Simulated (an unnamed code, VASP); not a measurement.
# BaTiO3: VASP beside the unnamed code

The input INCAR:

```
PREC = Accurate ; ENCUT = 600
EDIFF = 1E-6 ; ISMEAR = 0
SIGMA = 0.1 ; LREAL = F
LASPH = T ; NELM = 120
ALGO = Normal ; ISIF = 2
LWAVE = F ; LCHARG = T
GGA = PS ; LELF = T
LVHAR = T ; NBANDS = 28
GGA_COMPAT = F
```

Contents of KPOINTS:

```
Automatic mesh
0
Gamma
  4 4 4
```

Contents of POSCAR:

```
BaTiO3
1.0
    3.9833338700      0.0000000000      0.0000000000
    0.0000000000      2.8625951084      2.8753395310
    0.0000000000     -2.8625951084      2.8753395310
Ba Ti O
1 1 3
Direct
    0.0000000000      0.0034138500      0.0034138500
    0.5000000000      0.5185038200      0.5185038200
    0.5000000000      0.9784256700      0.4913519000
    0.5000000000      0.4913519000      0.9784256700
    0.0000000000      0.4882047600      0.4882047600
```

Input for the unnamed code:

```yaml
crystal:
  lattice:
    - [3.98333387, 0.0, 0.0]
    - [0.0, 2.8625951084, 2.875339531]
    - [0.0, -2.8625951084, 2.875339531]
  atoms:
    - { symbol: Ba, position: [0.0, 0.00341385, 0.00341385] }
    - { symbol: Ti, position: [0.5, 0.51850382, 0.51850382] }
    - { symbol: O, position: [0.5, 0.97842567, 0.4913519] }
    - { symbol: O, position: [0.5, 0.4913519, 0.97842567] }
    - { symbol: O, position: [0.0, 0.48820476, 0.48820476] }
basis:
  ecutwfc: 420
kpoints:
  mp_grid: { grid: [4, 4, 4] }
hamiltonian:
  xc: pbesol
scf:
  occupations: { method: gaussian, width: 0.1 }
output:
  forces: true
  stress: true
  eigenvalues: true
```

Alike in both runs: task single point; functional PBEsol; k mesh 4 × 4 × 4; occupations gaussian, width 0.1 eV; no spin polarisation.

|  | VASP | unnamed code |
| --- | --- | --- |
| version | VASP 6.6.1 | unnamed code |
| potentials or method | VASP PAW PBE potentials, release 64 (Ba_sv, Ti_sv, O) | scalar-relativistic, plane waves, PAW |
| plane-wave cutoff (eV) | 600 | 420 |
| valence electrons in the cell | 40 | 40 |

|  | VASP | unnamed code | unnamed code less VASP |
| --- | --- | --- | --- |
| gap on the k mesh at the Fermi level (eV) | 2.10 | 2.15 | +0.050 |
| least direct gap on the mesh (eV) | 2.52 | 2.54 | +0.014 |
| pressure (GPa) | -3.1 | -4.7 | -1.56 |
| traceless stress, the component that is largest in VASP (GPa) | -0.17 | -0.14 | +0.024 |
| rms of the force components (eV/Å) | 0.063 | 0.085 | +0.0228 |

VASP's potentials were made for PBE, not for PBEsol. Atom by atom the forces differ by 0.024 eV/Å (rms over components).

Spin-orbit coupling is off throughout.

Run times:

|  | VASP | unnamed code |
| --- | --- | --- |
| wall time | not given | 1.6 s |
| run on | 1 core | 8 threads |
| processor | virtual AMD Turin | Intel Xeon Platinum 8581C (Emerald Rapids) |
| launch command | `mpirun -np 1 vasp_std > vasp.out` | `dft run input.yaml --threads 8 --pin off --max-ram 16384MiB --backend cpu --events-out ev --progress --plain --runs-dir out` |

Each time is that of a single run on a shared host, so it is rough. A run may also have computed things that aren't shown. The unnamed code was a development build. These times show the scale of the cost.
